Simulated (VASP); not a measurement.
Here is a VASP 6.6.1 calculation.

Contents of INCAR:

```
PREC = Accurate
ENCUT = 500
EDIFF = 1E-6
ISMEAR = -1
SIGMA = 0.1
LREAL = False
LASPH = True
NELM = 120
ALGO = Normal
ISIF = 2
LWAVE = False
LCHARG = False
GGA = PE
NBANDS = 38
GGA_COMPAT = False
```

Contents of KPOINTS:

```
regular mesh
0
Gamma
  2 2 2
```

The input POSCAR:

```
Cl
1.0
    6.4638581400      0.0000000000      0.0000000000
    0.0000000000      6.4638581400      0.0000000000
    0.0000000000      0.0000000000      6.4638581400
Cl
8
Direct
    0.5000000000      0.5000000000      0.0000000000
    0.0000000000      0.0000000000      0.0000000000
    0.5000000000      0.0000000000      0.5000000000
    0.0000000000      0.5000000000      0.5000000000
    0.7500000000      0.2500000000      0.2500000000
    0.2500000000      0.7500000000      0.2500000000
    0.7500000000      0.7500000000      0.7500000000
    0.2500000000      0.2500000000      0.7500000000
```

Potentials or basis: VASP PAW PBE potentials, release 64 (Cl).

Command:

```bash
$ cat potpaw_PBE.64/Cl/POTCAR > POTCAR
$ mpirun -np 1 vasp_std > vasp.out
```

Predict the pressure.

0.1 GPa.

What does it give for the band gap on the k mesh?

Zero (bands 28 and 29 overlap by 0.48 eV).

Caveat: the k points lie up to 0.49 Å⁻¹ apart.

Time and hardware: the PBE single point behind this (8 atoms in its input) took 28 s (wall time) on one MPI rank of Intel Xeon (Emerald Rapids). The host was shared with other jobs.
